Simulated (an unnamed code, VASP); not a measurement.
# GaSb in VASP and in the unnamed code

```
Ga Sb
1.0
     0.00000    3.02446    3.02446
     3.02446    0.00000    3.02446
     3.02446    3.02446    0.00000
Ga Sb
1 1
Direct
  0.00000 0.00000 0.00000
  0.25000 0.25000 0.25000
```

Alike in both runs: functional LDA; k mesh 12 × 12 × 12; occupations gaussian, width 0.1 eV; no spin polarisation.

The unnamed code relaxed the structure, and its values are those at the end. VASP's run is a single point on that final structure, the one shown.

```csv
,VASP,unnamed code
version,VASP 6.6.1,unnamed code
potentials or method,"VASP PAW LDA potentials, release 64 (Ga_d, Sb)","scalar-relativistic, plane waves, PAW"
plane-wave cutoff (eV),500,420
valence electrons in the cell,18,28
```

The unnamed code gave:

* pressure (GPa): 0.0

Q: Which values does VASP return?

A: Pressure (GPa): 0.2.

The unnamed code warns that its potentials were made for another functional, while VASP's fit it. LDA's correlation is that of Perdew and Zunger in VASP and of Perdew and Wang (1992) in the unnamed code. VASP's potentials hold 18 valence electrons a cell and the unnamed code's 28, so a difference there can come from the potentials and not from the codes.

Neither program's run includes spin-orbit coupling.

Cost of the runs:

|  | VASP | unnamed code |
| --- | --- | --- |
| wall time | not given | 8.6 s |
| run on | 1 core | 4 threads |
| processor | Intel Xeon 8259CL | Intel Xeon 6975P-C (Granite Rapids) |
| launch command | `mpirun -np 1 vasp_std > vasp.out` | `dft run input.yaml --threads 4 --pin off --max-ram 12288MiB --backend cpu --events-out ev --progress --plain --runs-dir out` |

Each time is that of a single run on a shared host, so it is rough. The unnamed code's time covers its whole relaxation, of 5 steps. The unnamed code was a development build.
